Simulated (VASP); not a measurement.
# S: relaxation of cell and atoms with RPBE

The system is S.

```xyz
6
Lattice="5.3830 3.1079 1.4083 -5.3830 3.1079 1.4083 0.0000 -6.2158 1.4083" Properties=species:S:1:pos:R:3 pbc="T T T"
S     1.2569    1.3752    1.6646
S    -1.8195    0.4009    1.6646
S     0.5625   -1.7762    1.6646
S    -1.2569   -1.3752    2.5603
S     1.8195   -0.4009    2.5603
S    -0.5625    1.7762    2.5603
```

* Program: VASP 6.6.1
* Task: relaxation of cell and atoms
* Functional: RPBE
* Potentials or basis: VASP PAW PBE potentials, release 64 (S)
* Cutoff: 600 eV
* k mesh: 5 × 5 × 5
* Occupations: fermi-dirac, width 0.05 eV
* Spin: no spin polarisation
* Dipole correction: no
* Further INCAR settings: ALGO = Normal; EDIFF = 1e-06; IBRION = 2; EDIFFG = -0.01; NSW = 80; ISIF = 3

```yaml
Relaxed_volume: 42.49 Å³/atom
Relaxed_cell: a = 7.366 Å, b = 7.366 Å, c = 7.366 Å, α = 113.30°, β = 113.30°, γ = 113.30°
Space_group_after_relaxing_to_0.1_Å: R-3 (No. 148)
Energy_gained_by_relaxing: 114.3 meV/atom
Ionic_steps: 16
Pressure_after_relaxing: 0.0 GPa
Largest_force_after_relaxing: 0.008 eV/Å
Band_gap_on_the_k_mesh: 2.63 eV (least direct gap 2.70 eV)
```

Forces on the atoms (eV/Å):
```
S   -0.002 -0.005 -0.006
S    0.006  0.000 -0.006
S   -0.003  0.005 -0.006
S    0.002  0.005  0.006
S   -0.006  0.000  0.006
S    0.003 -0.005  0.006
```

The path:
```tsv
step	energy change (eV)	largest force (eV/Å)	pressure (GPa)	volume (Å³)
1	0.0000	0.0797	3.67	141.37
2	-0.0838	0.8931	-0.78	152.68
3	-0.0928	0.6818	0.18	149.83
4	-0.2270	0.5134	0.23	157.28
5	-0.4473	0.4021	0.95	180.87
6	-0.4579	0.6667	1.31	190.67
7	-0.5304	0.4668	0.33	201.88
8	-0.5780	0.4536	-0.87	220.67
9	-0.6470	0.2408	-0.38	229.27
10	-0.6770	0.0646	0.25	240.64
11	-0.6772	0.0418	0.21	239.80
12	-0.6772	0.0522	0.23	240.19
13	-0.6791	0.0885	0.07	243.92
14	-0.6793	0.1191	0.00	245.74
15	-0.6825	0.0757	0.01	248.98
16	-0.6856	0.0083	0.03	254.95
```

Final structure:
```yaml
crystal:
  lattice:
    - [6.15349, 3.55272, 1.94364]
    - [-6.15349, 3.55272, 1.94364]
    - [0.00000, -7.10544, 1.94364]
  atoms:
    - { symbol: S, position: [0.59193, 0.38774, 0.29257] }
    - { symbol: S, position: [0.29257, 0.59193, 0.38774] }
    - { symbol: S, position: [0.38774, 0.29257, 0.59193] }
    - { symbol: S, position: [0.40807, 0.61226, 0.70743] }
    - { symbol: S, position: [0.70743, 0.40807, 0.61226] }
    - { symbol: S, position: [0.61226, 0.70743, 0.40807] }
```

Levels at points of the mesh, in eV from the valence-band top:
| k point | band 14 | band 15 | band 16 | band 17 | band 18 | band 19 | band 20 | band 21 | band 22 |
| --- | --- | --- | --- | --- | --- | --- | --- | --- | --- |
| (0.00, 0.00, 0.00) | -0.71 | -0.71 | -0.61 | -0.61 | -0.22 | 2.72 | 2.72 | 3.81 | 4.02 |

It took 16 min on 1 thread of Intel(R) Xeon(R) 6975P-C (Granite Rapids), with other jobs on the host, peak memory 0.44 GiB.

Caveat: the volume moved by over 15 % at a fixed basis, so the end points are rough; this functional lacks dispersion, which holds the molecules together, so the pressure and a relaxed volume are unreliable; the PAW data sets were made with another functional, which shifts forces and pressure a little; this functional lacks dispersion, which binds layers or chains, so the pressure and a relaxed spacing across them are unreliable. RPBE and its kin give volumes clearly too large for solids.
